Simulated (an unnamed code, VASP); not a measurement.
## Two plane-wave programs on Hg8H

The input POSCAR:

```
Hg8H
1.0
    3.7581942986      2.1697944900      4.3003286188
   -3.7581942986      2.1697944900      4.3003286188
    0.0000000000     -4.3395889800      4.3003286188
Hg H
8 1
Direct
    0.0000000000      0.0000000000      0.0000000000
    0.0000000000      0.0000000000      0.5000000000
    0.0000000000      0.5000000000      0.0000000000
    0.0000000000      0.5000000000      0.5000000000
    0.5000000000      0.0000000000      0.0000000000
    0.5000000000      0.0000000000      0.5000000000
    0.5000000000      0.5000000000      0.0000000000
    0.5000000000      0.5000000000      0.5000000000
    0.2500000000      0.2500000000      0.2500000000
```

The input INCAR.step1:

```
SYSTEM = Hg8H
PREC = Accurate ; ENCUT = 520
ISMEAR = 0 ; SIGMA = 0.1
LREAL = .False. ; LASPH = .True.
NELM = 80 ; NBANDS = 58
GGA = PE ; ALGO = Normal
EDIFF = 1E-4 ; LWAVE = .True.
LCHARG = .False.
```

File INCAR.step2:

```
SYSTEM = Hg8H
PREC = Accurate ; ENCUT = 520
EDIFF = 1E-7 ; ISMEAR = 0
SIGMA = 0.1 ; LREAL = .False.
LASPH = .True. ; NELM = 80
ALGO = Normal ; ISIF = 2
LWAVE = .False. ; LCHARG = .True.
METAGGA = R2SCAN ; LMIXTAU = .True.
LELF = .True. ; LVHAR = .True.
NBANDS = 58 ; ISTART = 1
```

Contents of KPOINTS:

```
regular mesh
0
Gamma
  3 3 3
  0 0 0
```

Input for the unnamed code:

```yaml
crystal:
  lattice:
    - [3.7581942986, 2.16979449, 4.3003286188]
    - [-3.7581942986, 2.16979449, 4.3003286188]
    - [0.0, -4.33958898, 4.3003286188]
  atoms:
    - { symbol: Hg, position: [0.0, 0.0, 0.0] }
    - { symbol: Hg, position: [0.0, 0.0, 0.5] }
    - { symbol: Hg, position: [0.0, 0.5, 0.0] }
    - { symbol: Hg, position: [0.0, 0.5, 0.5] }
    - { symbol: Hg, position: [0.5, 0.0, 0.0] }
    - { symbol: Hg, position: [0.5, 0.0, 0.5] }
    - { symbol: Hg, position: [0.5, 0.5, 0.0] }
    - { symbol: Hg, position: [0.5, 0.5, 0.5] }
    - { symbol: H, position: [0.25, 0.25, 0.25] }
basis:
  ecutwfc: 500
kpoints:
  mp_grid: { grid: [3, 3, 3] }
hamiltonian:
  xc: r2scan
scf:
  occupations: { method: gaussian, width: 0.1 }
output:
  forces: true
  stress: true
  eigenvalues: true
```

Alike in both runs: task single point; functional r2SCAN; k mesh 3 × 3 × 3; occupations gaussian, width 0.1 eV; no spin polarisation.

```csv
,VASP,unnamed code
version,VASP 6.6.1,unnamed code
potentials or method,"VASP PAW PBE potentials, release 64 (Hg, H)","scalar-relativistic, plane waves, PAW"
plane-wave cutoff (eV),520,500
valence electrons in the cell,97,161
```

The unnamed code gave:

| Quantity | Value |
| --- | --- |
| gap on the k mesh at the Fermi level (eV) | none |
| pressure (GPa) | 0.1 |
| traceless stress, the component that is largest in VASP (GPa) | -1.52 |
| rms of the force components (eV/Å) | 0.089 |

Q: Estimate VASP's values.

A: gap on the k mesh at the Fermi level (eV): none; pressure (GPa): 0.4; traceless stress, the component that is largest in VASP (GPa): -1.39; rms of the force components (eV/Å): 0.094.

VASP's potentials were made for PBE, not for r2SCAN. Atom by atom the forces differ by 0.004 eV/Å (rms over components). A gap of «none» marks a metal or a gap that the smearing closes. With one functional, cell and mesh, what is left measures potentials, basis and numerics. VASP's potentials hold 97 valence electrons a cell and the unnamed code's 161, so a difference there can come from the potentials and not from the codes.

The k mesh is coarse, so the values compare programs but aren't converged. Spin-orbit coupling is off throughout.

Cost of the runs:

- unnamed code: 13 s of wall time on 2 threads of an Intel Xeon Platinum 8488C (Sapphire Rapids), started by `dft run input.yaml --threads 2 --pin off --max-ram 5120MiB --backend cpu --events-out ev --progress --plain --runs-dir out`.

Each run was timed once on a shared host, so it is rough. A time includes anything else that the run computed. The unnamed code was a development build.
